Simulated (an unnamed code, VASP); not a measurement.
# Two plane-wave programs on Ru

```xyz
2
Lattice="2.7000 0.0000 0.0000 -1.3500 2.3383 0.0000 0.0000 0.0000 4.2768" Properties=species:S:1:pos:R:3 pbc="T T T"
Ru    0.0000    0.0000    0.0000
Ru    0.0000    1.5588    2.1384
```

Alike in both runs: task relaxation of cell and atoms; functional PBE; k mesh 23 × 23 × 13; no spin polarisation.

```csv
,VASP,unnamed code
version,VASP 6.6.1,unnamed code
potentials or method,"VASP PAW PBE potentials, release 64 (Ru_pv)","plane-wave PAW, scalar-relativistic"
plane-wave cutoff (eV),600,420
occupations,"methfessel-paxton of order 1, width 0.1 eV","cold, width 0.1 eV"
valence electrons in the cell,28,32
```

|  | VASP | unnamed code | unnamed code less VASP |
| --- | --- | --- | --- |
| relaxed volume (Å³/atom) | 13.76 | 13.76 | +0.008 |
| relaxed length of the cell vector where the two differ most in proportion (Å) | 2.720 | 2.721 | +0.0007 |

VASP's potentials hold 28 valence electrons a cell and the unnamed code's 32, so a difference there can come from the potentials and not from the codes.

Time and hardware:

|  | VASP | unnamed code |
| --- | --- | --- |
| wall time | not given | 59 s |
| run on | 1 core | 2 threads |
| processor | AMD EPYC 7R13 | Intel Xeon at 2.3 GHz |
| launch command | `mpirun -np 1 vasp_std > vasp.out` | `dft run input.yaml --threads 2 --pin off --max-ram 4096MiB --backend cpu --events-out ev --progress --plain --runs-dir out` |

Each run was timed once on a host shared with other jobs, which can slow it. The unnamed code's time covers its whole relaxation, of 5 steps. The unnamed code was a development build. These times show the scale of the cost.
